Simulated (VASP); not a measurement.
# GdN (Fm-3m) in VASP: notebook

GdN is run at these levels: PBE+U; tasks: single point.

Everything below comes from runs of VASP 6.6.1. Logs are shortened: lines on timing, memory, paths and dates and some standing lists are left out, and cuts for length are marked.

### Step 1. The cell of the first run

The structure is cubic, space group Fm-3m (No. 225). The conventional cell has a = 4.962 Å, b = 4.962 Å, c = 4.962 Å, α = 90.00°, β = 90.00°, γ = 90.00°. Gd (site symmetry m-3m) has 6 N at 2.48 Å within 3.3 Å. Within 3.3 Å of N (site symmetry m-3m) lie 6 Gd at 2.48 Å.

### Step 2. Single point, PBE+U, collinear spin, ferromagnetic start

The input, INCAR:

```
SYSTEM = GdN
  PREC = Accurate
  ENCUT = 600
  EDIFF = 1E-6
  ISMEAR = -1
  SIGMA = 0.017
  LREAL = .FALSE.
  LASPH = .TRUE.
  NELM = 200
  ALGO = Normal
  ISIF = 2
  LWAVE = .FALSE.
  LCHARG = .TRUE.
  ISPIN = 2
  MAGMOM = 7 7 0 0
  LORBIT = 11
  LMAXMIX = 6
  LDAU = .TRUE.
  LDAUTYPE = 2
  LDAUL = 3 -1
  LDAUU = 6.65 0
  LDAUJ = 0 0
  LDAUPRINT = 1
  GGA = PE
  LELF = .TRUE.
  LVHAR = .TRUE.
  NBANDS = 35
  GGA_COMPAT = .FALSE.
```

The input, KPOINTS:

```
Automatic mesh
0
G
  6 6 6
  0 0 0
```

The input, POSCAR:

```
GdN
1.0
    4.9623481000      2.4811740500      2.4811740500
    2.4811740500      4.9623481000      2.4811740500
    2.4811740500      2.4811740500      4.9623481000
Gd N
2 2
Direct
    0.0000000000      0.0000000000      0.0000000000
    0.5000000000      0.5000000000      0.5000000000
    0.2500000000      0.2500000000      0.2500000000
    0.7500000000      0.7500000000      0.7500000000
```

Potentials or basis: VASP PAW PBE potentials, release 64 (Gd, N).

The run is started by

```console
cat potpaw_PBE.64/Gd/POTCAR potpaw_PBE.64/N/POTCAR > POTCAR
mpirun -np 1 vasp_std > vasp.out
```

OUTCAR:

```text
SYSTEM = GdN
   PREC = Accurate
   ENCUT = 600
   EDIFF = 1E-6
   ISMEAR = -1
   LREAL = .FALSE.
   LASPH = .TRUE.
   NELM = 200
   ISIF = 2
   ISPIN = 2
   LORBIT = 11
   GGA = PE

 ion  position               nearest neighbor table
   1  0.000  0.000  0.000-   4 2.48   4 2.48   4 2.48   3 2.48   3 2.48   3 2.48   2 3.51   2 3.51
                             2 3.51   2 3.51   2 3.51   2 3.51
   2  0.500  0.500  0.500-   3 2.48   3 2.48   3 2.48   4 2.48   4 2.48   4 2.48   1 3.51   1 3.51
                             1 3.51   1 3.51   1 3.51   1 3.51
   3  0.250  0.250  0.250-   1 2.48   1 2.48   1 2.48   2 2.48   2 2.48   2 2.48
   4  0.750  0.750  0.750-   2 2.48   2 2.48   2 2.48   1 2.48   1 2.48   1 2.48

  LATTYP: Found a trigonal (rhomboedric) cell.
 ALAT       =     6.0776103855
 COS(alpha) =     0.8333333333

  Lattice vectors:

 A1 = (   4.9623481000,   2.4811740500,   2.4811740500)
 A2 = (   2.4811740500,   4.9623481000,   2.4811740500)
 A3 = (   2.4811740500,   2.4811740500,   4.9623481000)

Analysis of symmetry for initial positions (statically):
=====================================================================
 Subroutine PRICEL returns following result:

  LATTYP: Found a face centered cubic cell.
 ALAT       =     4.9623481000
[... 12 lines left out ...]
 Subroutine GETGRP returns: Found 12 space group operations
 (whereof 12 operations were pure point group operations)
 out of a pool of 12 trial point group operations.

The static configuration has the point symmetry D_3d.

Analysis of symmetry for dynamics (positions and initial velocities):
=====================================================================
 Subroutine PRICEL returns following result:

  LATTYP: Found a face centered cubic cell.
 ALAT       =     4.9623481000
[... 12 lines left out ...]
 Subroutine GETGRP returns: Found 12 space group operations
 (whereof 12 operations were pure point group operations)
 out of a pool of 12 trial point group operations.

The dynamic configuration has the point symmetry D_3d.

Analysis of structural, dynamic, and magnetic symmetry:
=====================================================================
 Subroutine PRICEL returns following result:

  LATTYP: Found a face centered cubic cell.
 ALAT       =     4.9623481000
[... 12 lines left out ...]
 Subroutine GETGRP returns: Found 12 space group operations
 (whereof 12 operations were pure point group operations)
 out of a pool of 12 trial point group operations.

The overall configuration has the point symmetry D_3d.

 Subroutine INISYM returns: Found 12 space group operations
 (whereof 12 operations are pure point group operations),
 and found     2 'primitive' translations

----------------------------------------------------------------------------------------

                                     Primitive cell

  volume of cell :      30.5493

  direct lattice vectors                    reciprocal lattice vectors
     0.000000000 -2.481174050  2.481174050     0.201517503 -0.201517503  0.201517503
    -2.481174050 -0.000000000  2.481174050    -0.201517503  0.201517503  0.201517503
[... 172 lines left out ...]
spin component  1

  0.9922  0.0000  0.0012  0.0000  0.0000  0.0000  0.0001
  0.0000  0.9893  0.0000 -0.0000  0.0000  0.0000 -0.0000
  0.0012  0.0000  0.9916  0.0000 -0.0000  0.0000 -0.0000
  0.0000 -0.0000  0.0000  0.9931  0.0000  0.0000 -0.0000
  0.0000  0.0000 -0.0000  0.0000  0.9916 -0.0000 -0.0012
  0.0000  0.0000  0.0000  0.0000 -0.0000  0.9907  0.0000
  0.0001 -0.0000 -0.0000 -0.0000 -0.0012  0.0000  0.9922

spin component  2

  0.0075  0.0000  0.0032  0.0000 -0.0000  0.0000  0.0000
  0.0000  0.0004  0.0000 -0.0000  0.0000  0.0000 -0.0000
  0.0032  0.0000  0.0058  0.0000 -0.0000  0.0000  0.0000
  0.0000 -0.0000  0.0000  0.0100  0.0000 -0.0000 -0.0000
 -0.0000  0.0000 -0.0000  0.0000  0.0058 -0.0000 -0.0032
  0.0000  0.0000  0.0000 -0.0000 -0.0000  0.0033  0.0000
  0.0000 -0.0000  0.0000 -0.0000 -0.0032  0.0000  0.0075

 occupancies and eigenvectors

  o =  0.0004  v =  0.0000  0.0000  0.0000  0.0000  0.0000  0.0000  0.0000  0.0001 -1.0000  0.0000 -0.0001  0.0000 -0.0000 -0.0001      0.0000  0.0000  0.0000  0.0000  0.0000  0.0000  0.0000  0.0000  0.0000  0.0000  0.0000  0.0000  0.0000  0.0000
  o =  0.0033  v =  0.0000  0.0000  0.0000  0.0000  0.0000  0.0000  0.0000  0.1955  0.0000 -0.2563 -0.0003  0.3875  0.8108  0.2975      0.0000  0.0000  0.0000  0.0000  0.0000  0.0000  0.0000  0.0000  0.0000  0.0000  0.0000  0.0000  0.0000  0.0000
  o =  0.0033  v =  0.0000  0.0000  0.0000  0.0000  0.0000  0.0000  0.0000  0.4602 -0.0000 -0.5925  0.0026 -0.5162  0.0960 -0.4019      0.0000  0.0000  0.0000  0.0000  0.0000  0.0000  0.0000  0.0000  0.0000  0.0000  0.0000  0.0000  0.0000  0.0000
  o =  0.0033  v =  0.0000  0.0000  0.0000  0.0000  0.0000  0.0000  0.0000  0.3536 -0.0000 -0.4564 -0.0000  0.4564 -0.5774  0.3536      0.0000  0.0000  0.0000  0.0000  0.0000  0.0000  0.0000  0.0000  0.0000  0.0000  0.0000  0.0000  0.0000  0.0000
  o =  0.0099  v =  0.0000  0.0000  0.0000  0.0000  0.0000  0.0000  0.0000  0.4564  0.0001  0.3536 -0.5774  0.3536  0.0000 -0.4564      0.0000  0.0000  0.0000  0.0000  0.0000  0.0000  0.0000  0.0000  0.0000  0.0000  0.0000  0.0000  0.0000  0.0000
  o =  0.0100  v =  0.0000  0.0000  0.0000  0.0000  0.0000  0.0000  0.0000  0.4835  0.0000  0.3724 -0.1646 -0.4739  0.0026  0.6131      0.0000  0.0000  0.0000  0.0000  0.0000  0.0000  0.0000  0.0000  0.0000  0.0000  0.0000  0.0000  0.0000  0.0000
  o =  0.0100  v =  0.0000  0.0000  0.0000  0.0000  0.0000  0.0000  0.0000  0.4276  0.0000  0.3337  0.7997  0.1595  0.0005 -0.2019      0.0000  0.0000  0.0000  0.0000  0.0000  0.0000  0.0000  0.0000  0.0000  0.0000  0.0000  0.0000  0.0000  0.0000
  o =  0.9893  v =  0.0003 -1.0000  0.0003 -0.0004  0.0003  0.0000 -0.0003  0.0000  0.0000  0.0000  0.0000  0.0000  0.0000  0.0000      0.0000  0.0000  0.0000  0.0000  0.0000  0.0000  0.0000  0.0000  0.0000  0.0000  0.0000  0.0000  0.0000  0.0000
  o =  0.9906  v =  0.2904  0.0000 -0.3982  0.0022  0.2610  0.8100  0.1813  0.0000  0.0000  0.0000  0.0000  0.0000  0.0000  0.0000      0.0000  0.0000  0.0000  0.0000  0.0000  0.0000  0.0000  0.0000  0.0000  0.0000  0.0000  0.0000  0.0000  0.0000
  o =  0.9906  v =  0.4071  0.0000 -0.5079  0.0178 -0.5903 -0.1012 -0.4661  0.0000  0.0000  0.0000  0.0000  0.0000  0.0000  0.0000      0.0000  0.0000  0.0000  0.0000  0.0000  0.0000  0.0000  0.0000  0.0000  0.0000  0.0000  0.0000  0.0000  0.0000
  o =  0.9907  v =  0.3536  0.0000 -0.4564  0.0000  0.4564 -0.5774  0.3536  0.0000  0.0000  0.0000  0.0000  0.0000  0.0000  0.0000      0.0000  0.0000  0.0000  0.0000  0.0000  0.0000  0.0000  0.0000  0.0000  0.0000  0.0000  0.0000  0.0000  0.0000
  o =  0.9930  v =  0.4564  0.0007  0.3536 -0.5774  0.3536  0.0000 -0.4564  0.0000  0.0000  0.0000  0.0000  0.0000  0.0000  0.0000      0.0000  0.0000  0.0000  0.0000  0.0000  0.0000  0.0000  0.0000  0.0000  0.0000  0.0000  0.0000  0.0000  0.0000
  o =  0.9931  v = -0.5999  0.0000 -0.4560 -0.1049  0.3886 -0.0178 -0.5195  0.0000  0.0000  0.0000  0.0000  0.0000  0.0000  0.0000      0.0000  0.0000  0.0000  0.0000  0.0000  0.0000  0.0000  0.0000  0.0000  0.0000  0.0000  0.0000  0.0000  0.0000
  o =  0.9931  v =  0.2380 -0.0000  0.2053  0.8095  0.3148 -0.0023 -0.3831  0.0000  0.0000  0.0000  0.0000  0.0000  0.0000  0.0000      0.0000  0.0000  0.0000  0.0000  0.0000  0.0000  0.0000  0.0000  0.0000  0.0000  0.0000  0.0000  0.0000  0.0000

 number of electron      46.0000006 magnetization      14.0000046

 Free energy of the ion-electron system (eV)
  ---------------------------------------------------
  ext. energy  EPLUGINS =         0.00000000
  ---------------------------------------------------
  free energy    TOTEN  =       -45.53937325 eV

  energy without entropy =      -45.53937163  energy(sigma->0) =      -45.53937244

 E-fermi :   3.9195     XC(G=0): -11.6525

 val. band max:        3.7789455128   @ k =   0.1667   0.1667   0.1667
 cond. band min:       4.0706422601   @ k =  -0.3333   0.3333   0.3333
 fundamental gap:      0.2916967473
 Fermi energy:         3.9195056820

 spin component 1

 k-point     1 :       0.0000    0.0000    0.0000
  band No.  band energies     occupation
      1     -39.7567      1.00000
      2     -39.6590      1.00000
      3     -17.9345      1.00000
      4     -16.8294      1.00000
      5     -16.8294      1.00000
      6     -16.7340      1.00000
[... 1817 lines left out ...]
     34      11.3942      0.00000
     35      11.4906      0.00000

 [... further k-points ...]

------------------------ aborting loop because EDIFF is reached ----------------------------------------

  FORCE on cell =-STRESS in cart. coord.  units (eV):
  Direction    XX          YY          ZZ          XY          YZ          ZX
  --------------------------------------------------------------------------------------
  -------------------------------------------------------------------------------------
  Total        1.6266963      1.6266963      1.6266963     -0.0210895     -0.0210895     -0.0210895
  in kB       42.6565156     42.6565156     42.6565156     -0.5530246     -0.5530246     -0.5530246
  external PRESSURE =      42.6565156 kB  Pullay stress =       0.0000000 kB

 VOLUME and BASIS-vectors are now :
 -----------------------------------------------------------------------------
  energy-cutoff  :      600.00
  volume of cell :       61.10
      direct lattice vectors                 reciprocal lattice vectors
     4.962348100  2.481174050  2.481174050     0.302276255 -0.100758752 -0.100758752
     2.481174050  4.962348100  2.481174050    -0.100758752  0.302276255 -0.100758752
     2.481174050  2.481174050  4.962348100    -0.100758752 -0.100758752  0.302276255

 POSITION                                       TOTAL-FORCE (eV/Angst)
 -----------------------------------------------------------------------------------
      0.00000      0.00000      0.00000         0.000000     -0.000000      0.000000
      4.96235      4.96235      4.96235        -0.000000     -0.000000     -0.000000
      2.48117      2.48117      2.48117        -0.000000     -0.000000     -0.000000
      7.44352      7.44352      7.44352         0.000000      0.000000     -0.000000
 -----------------------------------------------------------------------------------
    total drift:                                0.000000     -0.000000     -0.000000

  FREE ENERGIE OF THE ION-ELECTRON SYSTEM (eV)
  ---------------------------------------------------
  free  energy   TOTEN  =       -45.5393732508 eV

  energy  without entropy=      -45.5393716302  energy(sigma->0) =      -45.53937244

 total charge

# of ion       s       p       d       f       tot
--------------------------------------------------
    1        2.036   5.673   0.551   6.973  15.233
    2        2.036   5.673   0.551   6.973  15.233
    3        1.246   2.391   0.000   0.000   3.637
    4        1.246   2.391   0.000   0.000   3.637
--------------------------------------------------
tot          6.565  16.127   1.103  13.946  37.742

 magnetization (x)

# of ion       s       p       d       f       tot
--------------------------------------------------
    1       -0.006  -0.086   0.070   6.896   6.873
    2       -0.006  -0.086   0.070   6.896   6.873
    3       -0.009  -0.104   0.000   0.000  -0.113
    4       -0.009  -0.104   0.000   0.000  -0.113
--------------------------------------------------
tot         -0.030  -0.379   0.139  13.791  13.521
```

It took 36 min on 1 thread of Oxide Virtual Turin-like, shared host; peak memory 0.5 GiB.

What came out:

* Free energy: -45.5394 eV
* Pressure: 4.3 GPa
* Band gap on the k mesh: zero (filled and empty bands overlap)
* Net moment: 14.00 μB per cell
* Site moments: Gd +6.87; N -0.11 μB
* Valence electrons inside the program's atomic spheres: Gd 15.23; N 3.64

Eigenvalues of the final occupation matrices:
| site | spin | trace | eigenvalues |
| --- | --- | --- | --- |
| site 1 f | 1 | 6.94 | 0.99 0.99 0.99 0.99 0.99 0.99 0.99 |
| site 1 f | 2 | 0.04 | 0.00 0.00 0.00 0.00 0.01 0.01 0.01 |
| site 2 f | 1 | 6.94 | 0.99 0.99 0.99 0.99 0.99 0.99 0.99 |
| site 2 f | 2 | 0.04 | 0.00 0.00 0.00 0.00 0.01 0.01 0.01 |

Caveat: the cell stands under pressure; spin-orbit coupling is left out, which moves the levels of the heavy elements. The state reached can hang on the start; a lower one may exist.

### Step 3. Single point, PBE+U, collinear spin, antiferromagnetic start

The input, INCAR:

```
PREC = Accurate
ENCUT = 600
EDIFF = 1E-6
ISMEAR = -1
SIGMA = 0.017
LREAL = F
LASPH = T
NELM = 200
ALGO = Normal
ISIF = 2
LWAVE = F
LCHARG = T
ISPIN = 2
MAGMOM = 7 -7 0 0
LORBIT = 11
LMAXMIX = 6
LDAU = T
LDAUTYPE = 2
LDAUL = 3 -1
LDAUU = 6.65 0
LDAUJ = 0 0
LDAUPRINT = 1
GGA = PE
LELF = T
LVHAR = T
NBANDS = 35
GGA_COMPAT = F
```

The input, KPOINTS:

```
Automatic mesh
0
Gamma
  6 6 6
```

POSCAR is that of step 2.

Potentials or basis: VASP PAW PBE potentials, release 64 (Gd, N).

The run is started by

```console
cat potpaw_PBE.64/Gd/POTCAR potpaw_PBE.64/N/POTCAR > POTCAR
mpirun -np 1 vasp_std > vasp.out
```

Run time: 42 min. Hardware: 1 thread of Oxide Virtual Turin-like, shared host; peak memory 0.5 GiB.

Results (log left out):

```
Free energy                                           : -45.5242 eV
Pressure                                              : 4.4 GPa
Band gap on the k mesh                                : 0.02 eV
Net moment                                            : 0.00 μB per cell
Site moments                                          : Gd +6.87, -6.87; N +0.00 μB
Valence electrons inside the program's atomic spheres : Gd 15.23; N 3.64
```

Levels at points of the mesh, in eV from the valence-band top:
Spin up:
| k point | band 21 | band 22 | band 23 | band 24 | band 25 | band 26 |
| --- | --- | --- | --- | --- | --- | --- |
| (0.00, 0.00, 0.00) | -0.01 | 0.00 | 0.00 | 3.07 | 3.07 | 3.07 |
| (0.50, 0.00, 0.00) | -1.61 | -1.44 | -1.26 | 2.12 | 2.88 | 5.18 |
| (0.50, 0.50, 0.00) | -1.01 | -0.22 | -0.21 | 0.02 | 5.16 | 5.40 |
| (0.50, 0.50, 0.50) | -1.54 | -1.23 | -1.23 | 3.07 | 3.96 | 3.96 |
Spin down:
```tsv
k point	band 20	band 21	band 22	band 23	band 24	band 25	band 26	band 27
(0.00, 0.00, 0.00)	-2.32	-0.01	0.00	0.00	3.07	3.07	3.07	3.82
(0.50, 0.00, 0.00)	-1.61	-1.61	-1.44	-1.26	2.12	2.88	5.18	5.36
(0.50, 0.50, 0.00)	-2.32	-1.01	-0.22	-0.21	0.02	5.16	5.40	5.53
(0.50, 0.50, 0.50)	-1.54	-1.54	-1.23	-1.23	3.07	3.96	3.96	3.97
```

Eigenvalues of the final occupation matrices:
```
    site  spin  trace                         eigenvalues
site 1 f     1   6.94  0.99 0.99 0.99 0.99 0.99 0.99 0.99
site 1 f     2   0.04  0.00 0.00 0.00 0.00 0.01 0.01 0.01
site 2 f     1   0.04  0.00 0.00 0.00 0.00 0.01 0.01 0.01
site 2 f     2   6.94  0.99 0.99 0.99 0.99 0.99 0.99 0.99
```

Caveat: the cell stands under pressure; the antiferromagnetic order is the one typed at the start, and another may lie lower; spin-orbit coupling is left out, which moves the levels of the heavy elements.

The gap in the log of VASP goes by the Fermi energy; the results here count the filled bands.